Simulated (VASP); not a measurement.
# LaH (P1) in VASP: relaxation of cell and atoms with PBE

Aim: the relaxation of cell and atoms of LaH with PBE.

All numbers are computed with VASP 6.6.1; they aren't measurements. Logs are shortened: lines on timing, memory, paths and dates and some standing lists are left out, and cuts for length are marked.

## 1. The cell of the first run

The typed cell holds 8 atoms: a = 3.570 Å, b = 6.607 Å, c = 6.446 Å, α = 108.98°, β = 89.32°, γ = 89.32°.

## 2. Relaxation of cell and atoms, PBE

File INCAR:

```
SYSTEM = LaH
  PREC = Accurate
  ENCUT = 600
  EDIFF = 1E-7
  ISMEAR = 0
  SIGMA = 0.2
  LREAL = .False.
  LASPH = .True.
  NELM = 80
  ALGO = Normal
  ISIF = 3
  LWAVE = .False.
  LCHARG = .False.
  GGA = PE
  IBRION = 2
  NSW = 80
  EDIFFG = -0.025
```

File KPOINTS:

```
regular mesh
0
Gamma
  6 4 4
  0 0 0
```

File POSCAR:

```
LaH
1.0
   -2.5505338148     -0.0000249162     -2.4975708196
   -2.7561711468     -5.3618497124      2.7031583193
   -2.6578134619      5.2635418598      2.6049002991
La H
4 4
Direct
    0.4910164692      0.5030691513      1.0123229220
    1.0089763688      0.0081967950     -0.0084546140
    0.0208855567      0.5009176714      0.5044644931
    0.5068539555      0.9904449594      0.4970432455
   -0.0174639647      0.7410083821      0.2451750702
    0.5128255476      0.2636910279      0.2550924392
    0.4931077971      0.7410792083      0.7338846886
   -0.0162017304      0.2515928045      0.7604717553
```

Potentials or basis: VASP PAW PBE potentials, release 64 (La, H).

Command:

```console
$ cat potpaw_PBE.64/La/POTCAR potpaw_PBE.64/H/POTCAR > POTCAR
$ mpirun -np 1 vasp_std > vasp.out
```

OUTCAR:

```text
SYSTEM = LaH
   PREC = Accurate
   ENCUT = 600
   EDIFF = 1E-7
   ISMEAR = 0
   LREAL = .False.
   LASPH = .True.
   NELM = 80
   ISIF = 3
   GGA = PE
   IBRION = 2
   NSW = 80
   EDIFFG = -0.025

 ion  position               nearest neighbor table
   1  0.491  0.503  0.012-   3 3.58   2 3.68
   2  0.009  0.008  0.992-   4 3.60   4 3.64   1 3.68
   3  0.021  0.501  0.504-   1 3.58
   4  0.507  0.990  0.497-   2 3.60   2 3.64
   5  0.983  0.741  0.245-
   6  0.513  0.264  0.255-
   7  0.493  0.741  0.734-
   8  0.984  0.252  0.760-

  LATTYP: Found a triclinic cell.
 ALAT       =     7.3315657022
 B/A-ratio  =     0.4869008364
 C/A-ratio  =     0.9011772107
 COS(alpha) =     0.0118086344
 COS(beta)  =     0.2917836715
 COS(gamma) =     0.4764778338

  Lattice vectors:

 A1 = (  -0.1072796471,   5.2635667760,   5.1024711187)
 A2 = (   2.5505338148,   0.0000249162,   2.4975708196)
 A3 = (   2.7561711468,   5.3618497124,  -2.7031583193)

Analysis of symmetry for initial positions (statically):
=====================================================================
 Subroutine PRICEL returns:
 Original cell was already a primitive cell.

 Routine SETGRP: Setting up the symmetry group for a
 triclinic supercell.

 Subroutine GETGRP returns: Found  1 space group operations
 (whereof  1 operations were pure point group operations)
 out of a pool of  2 trial point group operations.

The static configuration has the point symmetry C_1 .

Analysis of symmetry for dynamics (positions and initial velocities):
=====================================================================
 Subroutine PRICEL returns:
 Original cell was already a primitive cell.

 Routine SETGRP: Setting up the symmetry group for a
 triclinic supercell.

 Subroutine GETGRP returns: Found  1 space group operations
 (whereof  1 operations were pure point group operations)
 out of a pool of  2 trial point group operations.

The dynamic configuration has the point symmetry C_1 .

 Subroutine INISYM returns: Found  1 space group operations
 (whereof  1 operations are pure point group operations),
 and found     1 'primitive' translations

----------------------------------------------------------------------------------------

                                     Primitive cell

  volume of cell :     143.7382

  direct lattice vectors                    reciprocal lattice vectors
    -2.550533815 -0.000024916 -2.497570820    -0.196157144 -0.000034365 -0.200072233
    -2.756171147 -5.361849712  2.703158319    -0.091457980 -0.092403867  0.093398342
    -2.657813462  5.263541860  2.604900299    -0.093167082  0.095856434  0.095141808

  length of vectors
     3.569745473  6.607039929  6.446266429     0.280190158  0.160082126  0.164074753

  position of ions in fractional coordinates (direct lattice)
     0.491016469  0.503069151  0.012322922
     0.008976369  0.008196795  0.991545386
     0.020885557  0.500917671  0.504464493
     0.506853955  0.990444959  0.497043246
     0.982536035  0.741008382  0.245175070
     0.512825548  0.263691028  0.255092439
     0.493107797  0.741079208  0.733884689
     0.983798270  0.251592804  0.760471755

  ion indices of the primitive-cell ions
   primitive index   ion index
                 1           1
                 2           2
                 3           3
                 4           4
                 5           5
                 6           6
                 7           7
                 8           8

----------------------------------------------------------------------------------------

 KPOINTS: regular mesh

Automatic generation of k-mesh.
 Grid dimensions read from file:
 generate k-points for:    6    4    4

 Generating k-lattice:

  Cartesian coordinates                     Fractional coordinates (reciprocal lattice)
    -0.032692857 -0.000005727 -0.033345372     0.166666667  0.000000000  0.000000000
    -0.022864495 -0.023100967  0.023349586    -0.000000000  0.250000000 -0.000000000
    -0.023291770  0.023964108  0.023785452     0.000000000  0.000000000  0.250000000

  Length of vectors
     0.046698360  0.040020532  0.041018688

  Shift w.r.t. Gamma in fractional coordinates (k-lattice)
     0.000000000  0.000000000  0.000000000

 Subroutine IBZKPT returns following result:
 ===========================================

 Found     52 irreducible k-points:

 Following reciprocal coordinates:
            Coordinates               Weight
  0.000000  0.000000  0.000000      1.000000
  0.166667 -0.000000  0.000000      2.000000
  0.333333 -0.000000 -0.000000      2.000000
  0.500000 -0.000000  0.000000      1.000000
  0.000000  0.250000  0.000000      2.000000
  0.166667  0.250000  0.000000      2.000000
[... 16 lines left out ...]
  0.333333  0.250000  0.250000      2.000000
  0.500000  0.250000  0.250000      2.000000
 [... further k-points ...]
   k-points           NKPTS =     52   k-points in BZ     NKDIM =     52   number of bands    NBANDS=     29
   number of dos      NEDOS =    301   number of ions     NIONS =      8
   total plane-waves  NPLWV =  87480
   dimension x,y,z NGX =    30 NGY =   54 NGZ =   54
   dimension x,y,z NGXF=    60 NGYF=  108 NGZF=  108
   ions per type =               4   4
   NGX,Y,Z   is equivalent  to a cutoff of  13.97, 13.59, 13.93 a.u.
   NGXF,Y,Z  is equivalent  to a cutoff of  27.94, 27.17, 27.85 a.u.
 SYSTEM =  LaH
   PREC   = accura    normal or accurate (medium, high low for compatibility)
   ISTART =      0    job   : 0-new  1-cont  2-samecut
   ICHARG =      2    charge: 1-file 2-atom 10-const
   ISPIN  =      1    spin polarized calculation?
   LNONCOLLINEAR =      F non collinear calculations
   LSORBIT =      F    spin-orbit coupling
   LASPH  =      T    aspherical Exc in radial PAW
   ENCUT  =  600.0 eV  44.10 Ry    6.64 a.u.   7.13 13.20 12.87*2*pi/ulx,y,z
   NELM   =     80;   NELMIN=  2; NELMDL= -5     # of ELM steps
   EDIFF  = 0.1E-06   stopping-criterion for ELM
   LREAL  =      F    real-space projection
   EDIFFG = -.3E-01   stopping-criterion for IOM
   NSW    =     80    number of steps for IOM
   IBRION =      2    ionic relax: 0-MD 1-quasi-New 2-CG
   NFREE  =      1    steps in history (QN), initial steepest desc. (CG)
   ISIF   =      3    stress and relaxation
   ISYM   =      2    0-nonsym 1-usesym 2-fastsym
   POTIM  = 0.5000    time-step for ionic-motion
   TEBEG  =    0.0;   TEEND  =   0.0 temperature during run
   PSTRESS=    0.0 pullay stress
   NELECT =      48.0000    total number of electrons
   NUPDOWN=      -1.0000    fix difference up-down
   EMIN   =  10.00;   EMAX   =-10.00  energy-range for DOS
   EFERMI =   0.00;   METHOD = LEGACY
   ISMEAR =     0;   SIGMA  =   0.20  broadening in eV -4-tet -1-fermi 0-gaus
   EFERMI_NEDOS =   21; number of points for ismear=-14 and -15
   IALGO  =     38    algorithm
   IMIX   =      4    mixing-type and parameters
     AMIX     =   0.40;   BMIX     =  1.00
     AMIX_MAG =   1.60;   BMIX_MAG =  1.00
  volume/ion in A,a.u.               =      17.97       121.25
  Fermi-wavevector in a.u.,A,eV,Ry     =   1.135790  2.146331 17.551759  1.290018
  Thomas-Fermi vector in A             =   2.272494
   LORBIT       =      0    0 simple, 1 ext, 2 COOP (PROOUT), +10 PAW based schemes
   GGA     = PE    functional components
   LHFCALC =     F    Hartree Fock is set to
   AEXX    =    0.0000 exact exchange contribution
   IVDW    =     0    specifies the selected vdW correction
   LEPSILON=     F    determine dielectric tensor
   LRPA    =     F    only Hartree local field effects (RPA)
 conjugate gradient relaxation of ions
 non-spin polarized calculation
 Gauss-broadening in eV      SIGMA  =   0.20
  energy-cutoff  :      600.00
  volume of cell :      143.74
 maximum number of plane-waves:      4820
 NGX is ok and might be reduce to    30
   NGX = 15   NGY = 27   NGZ = 25

--------------------------------------- Ionic step        1  -------------------------------------------

 number of electron      48.0000002 magnetization

 Free energy of the ion-electron system (eV)
  ---------------------------------------------------
  ext. energy  EPLUGINS =         0.00000000
  ---------------------------------------------------
  free energy    TOTEN  =       -36.34796572 eV

  energy without entropy =      -36.26084175  energy(sigma->0) =      -36.30440374

------------------------ aborting loop because EDIFF is reached ----------------------------------------

  FORCE on cell =-STRESS in cart. coord.  units (eV):
  Direction    XX          YY          ZZ          XY          YZ          ZX
  --------------------------------------------------------------------------------------
  -------------------------------------------------------------------------------------
  Total        1.0516501      0.4808346      1.9712929     -0.6097085      0.6731082      2.3974819
  in kB       11.7222154      5.3596219     21.9730123     -6.7961143      7.5027991     26.7235276
  external PRESSURE =      13.0182832 kB  Pullay stress =       0.0000000 kB
[... 107 lines left out ...]
  FREE ENERGIE OF THE ION-ELECTRON SYSTEM (eV)
  ---------------------------------------------------
  free  energy   TOTEN  =       -36.4995407668 eV

  energy  without entropy=      -36.4084538832  energy(sigma->0) =      -36.45399733

 E-fermi :   8.3410     XC(G=0):  -9.9314

 val. band max:        8.3393523899   @ k =   0.0000   0.5000   0.5000
 cond. band min:       8.3653999880   @ k =   0.0000   0.5000   0.5000
 fundamental gap:      0.0260475981
 Fermi energy:         8.3409934472

 k-point     1 :       0.0000    0.0000    0.0000
  band No.  band energies     occupation
      1     -24.6602      2.00000
      2     -24.4673      2.00000
      3     -24.4582      2.00000
      4     -24.3914      2.00000
      5      -9.1360      2.00000
      6      -9.1308      2.00000
[... 757 lines left out ...]
     28       9.1082      0.00000
     29       9.6593      0.00000

 [... further k-points ...]

[... ionic steps 4 to 8 ...]

--------------------------------------- Ionic step        9  -------------------------------------------

 number of electron      47.9999998 magnetization

------------------------ aborting loop because EDIFF is reached ----------------------------------------

  FORCE on cell =-STRESS in cart. coord.  units (eV):
  Direction    XX          YY          ZZ          XY          YZ          ZX
  --------------------------------------------------------------------------------------
  -------------------------------------------------------------------------------------
  Total       -0.0976523      0.0170059     -0.1756405     -0.0057317      0.0168043      0.0375610
  in kB       -1.0687373      0.1861178     -1.9222645     -0.0627299      0.1839119      0.4110789
  external PRESSURE =      -0.9349614 kB  Pullay stress =       0.0000000 kB
[... 69 lines left out ...]
  energy  without entropy=      -36.4574894712  energy(sigma->0) =      -36.50280003

--------------------------------------- Ionic step       11  -------------------------------------------

 number of electron      48.0000001 magnetization

 Free energy of the ion-electron system (eV)
  ---------------------------------------------------
  ext. energy  EPLUGINS =         0.00000000
  ---------------------------------------------------
  free energy    TOTEN  =       -36.54903117 eV

  energy without entropy =      -36.45936295  energy(sigma->0) =      -36.50419706

 E-fermi :   8.6313     XC(G=0): -10.0482

 val. band max:        8.6209617231   @ k =   0.1667   0.5000   0.5000
 cond. band min:       8.6408966395   @ k =  -0.3333   0.0000   0.2500
 fundamental gap:      0.0199349164
 Fermi energy:         8.6313132695

 k-point     1 :       0.0000    0.0000    0.0000
  band No.  band energies     occupation
      1     -24.3451      2.00000
      2     -24.1226      2.00000
      3     -24.1215      2.00000
      4     -24.0552      2.00000
      5      -8.8934      2.00000
      6      -8.8925      2.00000
[... 757 lines left out ...]
     28       9.4025      0.00000
     29       9.9721      0.00000

 [... further k-points ...]

------------------------ aborting loop because EDIFF is reached ----------------------------------------

  FORCE on cell =-STRESS in cart. coord.  units (eV):
  Direction    XX          YY          ZZ          XY          YZ          ZX
  --------------------------------------------------------------------------------------
  -------------------------------------------------------------------------------------
  Total        0.0855398     -0.0090221      0.1419159      0.0058507     -0.0422013     -0.0392230
  in kB        0.9394996     -0.0990909      1.5586900      0.0642588     -0.4635045     -0.4307940
  external PRESSURE =       0.7996996 kB  Pullay stress =       0.0000000 kB
[... 23 lines left out ...]
  FREE ENERGIE OF THE ION-ELECTRON SYSTEM (eV)
  ---------------------------------------------------
  free  energy   TOTEN  =       -36.5490311694 eV

  energy  without entropy=      -36.4593629529  energy(sigma->0) =      -36.50419706

 reached required accuracy - stopping structural energy minimisation
```

Wall time 64 min (1 thread of Intel Xeon 8259CL, shared host); peak memory 0.48 GiB.

What came out:

| Property | Result |
| --- | --- |
| Free energy | -36.5490 eV |
| Relaxed volume | 18.23 Å³/atom |
| Relaxed cell | a = 3.730 Å, b = 6.443 Å, c = 6.448 Å, α = 109.74°, β = 89.99°, γ = 89.93° |
| Space group after relaxing (to 0.1 Å) | Fm-3m (No. 225) |
| Energy gained by relaxing | 25.1 meV/atom |
| Ionic steps | 11 |
| Pressure after relaxing | 0.1 GPa |
| Largest force after relaxing | 0.018 eV/Å |
| Band gap on the k mesh | zero (bands 24 and 25 overlap by 0.78 eV) |

Forces in eV/Å, atoms in the order of the input:
```
La  -0.012  0.004  0.004
La   0.000 -0.013 -0.004
La  -0.011  0.006  0.000
La   0.002  0.007 -0.009
H   -0.003 -0.010  0.002
H    0.016  0.005  0.006
H    0.004  0.005  0.011
H    0.003 -0.003 -0.009
```

The path:
| step | energy change (eV) | largest force (eV/Å) | pressure (GPa) | volume (Å³) |
| --- | --- | --- | --- | --- |
| 1 | 0.0000 | 0.4599 | 1.30 | 143.74 |
| 2 | -0.1124 | 0.2985 | 0.02 | 146.76 |
| 3 | -0.1516 | 0.1758 | -1.25 | 150.26 |
| 4 | -0.1518 | 0.1765 | -1.15 | 149.95 |
| 5 | -0.1764 | 0.1522 | -0.30 | 147.18 |
| 6 | -0.1802 | 0.1518 | 0.20 | 145.63 |
| 7 | -0.1877 | 0.1062 | 0.17 | 145.68 |
| 8 | -0.1975 | 0.0675 | 0.10 | 145.84 |
| 9 | -0.1997 | 0.0497 | -0.09 | 146.39 |
| 10 | -0.2001 | 0.0388 | -0.22 | 146.75 |
| 11 | -0.2011 | 0.0182 | 0.08 | 145.88 |

Final structure:
```
CELL_PARAMETERS angstrom
-2.63886 -0.00117 -2.63672
-2.62432 -5.27016 2.61741
-2.62511 5.27272 2.62406
ATOMIC_POSITIONS crystal
La 0.49935 0.49962 0.99946
La 0.99991 0.99962 0.00037
La 0.99946 0.50014 0.49942
La 0.49942 0.00039 0.50031
H 0.99940 0.74918 0.25025
H 0.50211 0.25082 0.25016
H 0.50132 0.74984 0.74927
H 0.99903 0.25038 0.75076
```

Levels at points of the mesh, in eV from the Fermi level:
| k point | band 20 | band 21 | band 22 | band 23 | band 24 | band 25 | band 26 | band 27 | band 28 | band 29 |
| --- | --- | --- | --- | --- | --- | --- | --- | --- | --- | --- |
| (0.00, 0.00, 0.00) | -3.25 | -2.15 | -2.15 | -1.68 | 0.74 | 0.74 | 0.77 | 0.78 | 1.22 | 1.22 |
| (0.50, 0.00, 0.00) | -4.13 | -0.79 | -0.79 | 0.04 | 0.05 | 0.16 | 0.16 | 0.20 | 0.20 | 0.99 |
| (0.00, 0.50, 0.00) | -4.70 | -0.92 | -0.91 | -0.48 | -0.47 | 0.71 | 0.71 | 1.15 | 1.15 | 1.18 |
| (0.50, 0.50, 0.00) | -4.70 | -0.94 | -0.93 | -0.93 | -0.92 | 0.71 | 0.71 | 0.72 | 0.72 | 1.54 |
| (0.00, 0.00, 0.50) | -4.70 | -0.93 | -0.92 | -0.48 | -0.48 | 0.71 | 0.71 | 1.15 | 1.15 | 1.19 |
| (0.50, 0.00, 0.50) | -4.70 | -0.93 | -0.93 | -0.92 | -0.92 | 0.71 | 0.71 | 0.72 | 0.72 | 1.53 |
| (0.00, 0.50, 0.50) | -4.12 | -0.77 | -0.77 | -0.74 | -0.74 | 0.02 | 0.02 | 0.61 | 0.61 | 1.28 |
| (0.50, 0.50, 0.50) | -3.26 | -2.14 | -2.14 | -1.69 | -1.68 | 0.73 | 0.74 | 0.82 | 0.82 | 1.52 |

Caveat: spin-orbit coupling is left out, which moves the levels of the heavy elements.
